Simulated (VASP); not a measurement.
# SnO (P1) in VASP: single point with PBEsol

Aim: the single point of SnO with PBEsol.

Program: VASP 6.6.1. These are calculated values, not measurements. Logs are shortened: lines on timing, memory, paths and dates and some standing lists are left out, and cuts for length are marked.

**1. The cell of the first run**

The typed cell holds 4 atoms: a = 3.343 Å, b = 5.641 Å, c = 4.243 Å, α = 89.17°, β = 89.96°, γ = 90.22°.

**2. Single point, PBEsol (atoms moved at random and the cell strained at random)**

Contents of INCAR:

```
  PREC = Accurate
  ENCUT = 520
  EDIFF = 1E-6
  ISMEAR = 0
  SIGMA = 0.05
  LREAL = F
  LASPH = T
  NELM = 80
  ALGO = Normal
  ISIF = 2
  LWAVE = F
  LCHARG = T
  GGA = PS
  LELF = T
  LVHAR = T
  NBANDS = 28
```

Contents of KPOINTS:

```
regular mesh
0
Gamma
  8 6 6
```

Contents of POSCAR:

```
SnO
1.0
    3.3433575761     -0.0063770770      0.0010765931
   -0.0107851398      5.6409632544      0.0411591889
    0.0013547949      0.0306256038      4.2429822706
Sn O
2 2
Direct
    0.0005396092      0.2333865036      0.5400299941
    0.4910472629      0.7804956539     -0.0025477725
    0.0269316684      0.8921030059      0.7239736682
    0.4814814595      0.0940148365      0.2385461102
```

Potentials or basis: VASP PAW PBE potentials, release 64 (Sn_d, O).

Command:

```
$ cat potpaw_PBE.64/Sn_d/POTCAR potpaw_PBE.64/O/POTCAR > POTCAR
$ mpirun -np 1 vasp_std > vasp.out
```

OUTCAR:

```text
PREC = Accurate
   ENCUT = 520
   EDIFF = 1E-6
   ISMEAR = 0
   LREAL = F
   LASPH = T
   NELM = 80
   ISIF = 2
   GGA = PS

 ion  position               nearest neighbor table
   1  0.001  0.233  0.540-   3 2.07   4 2.21   4 2.30   2 3.59   2 3.61
   2  0.491  0.780  0.997-   3 2.03   4 2.06   3 2.22   1 3.59   1 3.61
   3  0.027  0.892  0.724-   2 2.03   1 2.07   2 2.22
   4  0.481  0.094  0.239-   2 2.06   1 2.21   1 2.30

  LATTYP: Found a triclinic cell.
 ALAT       =     6.5464787707
 B/A-ratio  =     0.5107117808
 C/A-ratio  =     0.6481488997
 COS(alpha) =     0.0006275271
 COS(beta)  =     0.0128264084
 COS(gamma) =     0.5074227843

  Lattice vectors:

 A1 = (  -3.3325724363,  -5.6345861774,  -0.0422357820)
 A2 = (  -3.3433575761,   0.0063770770,  -0.0010765931)
 A3 = (  -0.0013547949,  -0.0306256038,  -4.2429822706)

Analysis of symmetry for initial positions (statically):
=====================================================================
 Subroutine PRICEL returns:
 Original cell was already a primitive cell.

 Routine SETGRP: Setting up the symmetry group for a
 triclinic supercell.

 Subroutine GETGRP returns: Found  1 space group operations
 (whereof  1 operations were pure point group operations)
 out of a pool of  2 trial point group operations.

The static configuration has the point symmetry C_1 .

Analysis of symmetry for dynamics (positions and initial velocities):
=====================================================================
 Subroutine PRICEL returns:
 Original cell was already a primitive cell.

 Routine SETGRP: Setting up the symmetry group for a
 triclinic supercell.

 Subroutine GETGRP returns: Found  1 space group operations
 (whereof  1 operations were pure point group operations)
 out of a pool of  2 trial point group operations.

The dynamic configuration has the point symmetry C_1 .

 Subroutine INISYM returns: Found  1 space group operations
 (whereof  1 operations are pure point group operations),
 and found     1 'primitive' translations

----------------------------------------------------------------------------------------

                                     Primitive cell
[... 85 lines left out ...]
 SYSTEM =  unknown system
   PREC   = accura    normal or accurate (medium, high low for compatibility)
   ISTART =      0    job   : 0-new  1-cont  2-samecut
   ICHARG =      2    charge: 1-file 2-atom 10-const
   ISPIN  =      1    spin polarized calculation?
   LNONCOLLINEAR =      F non collinear calculations
   LSORBIT =      F    spin-orbit coupling
   LASPH  =      T    aspherical Exc in radial PAW
   ENCUT  =  520.0 eV  38.22 Ry    6.18 a.u.   6.22 10.49  7.89*2*pi/ulx,y,z
   NELM   =     80;   NELMIN=  2; NELMDL= -5     # of ELM steps
   EDIFF  = 0.1E-05   stopping-criterion for ELM
   LREAL  =      F    real-space projection
   EDIFFG = 0.1E-04   stopping-criterion for IOM
   NSW    =      0    number of steps for IOM
   IBRION =     -1    ionic relax: 0-MD 1-quasi-New 2-CG
   NFREE  =      0    steps in history (QN), initial steepest desc. (CG)
   ISIF   =      2    stress and relaxation
   ISYM   =      2    0-nonsym 1-usesym 2-fastsym
   POTIM  = 0.5000    time-step for ionic-motion
   TEBEG  =    0.0;   TEEND  =   0.0 temperature during run
   PSTRESS=    0.0 pullay stress
   NELECT =      40.0000    total number of electrons
   NUPDOWN=      -1.0000    fix difference up-down
   EMIN   =  10.00;   EMAX   =-10.00  energy-range for DOS
   EFERMI =   0.00;   METHOD = LEGACY
   ISMEAR =     0;   SIGMA  =   0.05  broadening in eV -4-tet -1-fermi 0-gaus
   EFERMI_NEDOS =   21; number of points for ismear=-14 and -15
   IALGO  =     38    algorithm
   IMIX   =      4    mixing-type and parameters
     AMIX     =   0.40;   BMIX     =  1.00
     AMIX_MAG =   1.60;   BMIX_MAG =  1.00
  volume/ion in A,a.u.               =      20.00       135.00
  Fermi-wavevector in a.u.,A,eV,Ry     =   1.299273  2.455271 22.968151  1.688111
  Thomas-Fermi vector in A             =   2.430548
   LORBIT       =      0    0 simple, 1 ext, 2 COOP (PROOUT), +10 PAW based schemes
   GGA     = PS    functional components
   LHFCALC =     F    Hartree Fock is set to
   AEXX    =    0.0000 exact exchange contribution
   IVDW    =     0    specifies the selected vdW correction
   LEPSILON=     F    determine dielectric tensor
   LRPA    =     F    only Hartree local field effects (RPA)
 non-spin polarized calculation
 Gauss-broadening in eV      SIGMA  =   0.05
  energy-cutoff  :      520.00
  volume of cell :       80.02
 maximum number of plane-waves:      2170
 NGX is ok and might be reduce to    28

 number of electron      39.9999989 magnetization

 Free energy of the ion-electron system (eV)
  ---------------------------------------------------
  ext. energy  EPLUGINS =         0.00000000
  ---------------------------------------------------
  free energy    TOTEN  =       -23.55927862 eV

  energy without entropy =      -23.55927862  energy(sigma->0) =      -23.55927862

 E-fermi :   5.0741     XC(G=0):  -9.7665

 val. band max:        4.7839276911   @ k =   0.0000   0.0000   0.0000
 cond. band min:       5.8896683756   @ k =   0.5000   0.3333   0.1667
 fundamental gap:      1.1057406845
 Fermi energy:         5.0740611116

 k-point     1 :       0.0000    0.0000    0.0000
  band No.  band energies     occupation
      1     -16.5087      2.00000
      2     -16.1368      2.00000
      3     -16.0552      2.00000
      4     -15.9893      2.00000
      5     -15.9595      2.00000
      6     -15.9489      2.00000
[... 733 lines left out ...]
     27      13.7162      0.00000
     28      14.8052      0.00000

 [... further k-points ...]
[... 5 lines left out ...]
  --------------------------------------------------------------------------------------
  -------------------------------------------------------------------------------------
  Total       -0.8304033      1.0279260     -0.5689026     -0.2106634     -1.8249885      0.6332143
  in kB      -16.6271131     20.5820976    -11.3911010     -4.2180995    -36.5416288     12.6788100
  external PRESSURE =      -2.4787055 kB  Pullay stress =       0.0000000 kB

 VOLUME and BASIS-vectors are now :
 -----------------------------------------------------------------------------
  energy-cutoff  :      520.00
  volume of cell :       80.02
      direct lattice vectors                 reciprocal lattice vectors
     3.343357576 -0.006377077  0.001076593     0.299101647  0.000572589 -0.000099637
    -0.010785140  5.640963254  0.041159189     0.000338563  0.177284673 -0.001279739
     0.001354795  0.030625604  4.242982271    -0.000079177 -0.001719901  0.235695724

 POSITION                                       TOTAL-FORCE (eV/Angst)
 -----------------------------------------------------------------------------------
      0.00002      1.33306      2.30094        -0.063885     -0.244653     -1.251156
      1.63468      4.43016      4.26483         0.745494     -1.012480      0.594723
      0.08140      5.05432      3.10855        -1.029802      0.162298     -0.015227
      1.60907      0.53457      1.01653         0.348194      1.094835      0.671660
 -----------------------------------------------------------------------------------
    total drift:                                0.000009      0.000447      0.000723

  FREE ENERGIE OF THE ION-ELECTRON SYSTEM (eV)
  ---------------------------------------------------
  free  energy   TOTEN  =       -23.5592786246 eV

  energy  without entropy=      -23.5592786246  energy(sigma->0) =      -23.55927862
```

Run time: 4.1 min. Hardware: 1 thread of Intel Xeon Platinum 8259CL at 2.50GHz (Skylake/Cascade Lake), shared host; peak memory 0.38 GiB.

What came out:

```
Free energy            : -23.5593 eV
Pressure               : -0.2 GPa
Largest force          : 1.391 eV/Å
Band gap on the k mesh : 1.11 eV (least direct gap 1.51 eV)
```

Forces on the atoms (eV/Å):
```
Sn  -0.064 -0.245 -1.251
Sn   0.745 -1.012  0.595
O   -1.030  0.162 -0.015
O    0.348  1.095  0.672
```

Caveat: the cell differs from its parent crystal (atoms moved at random and the cell strained at random); the PAW data sets were made with another functional, which shifts forces and pressure a little; spin-orbit coupling is left out, which moves the levels of the heavy elements.
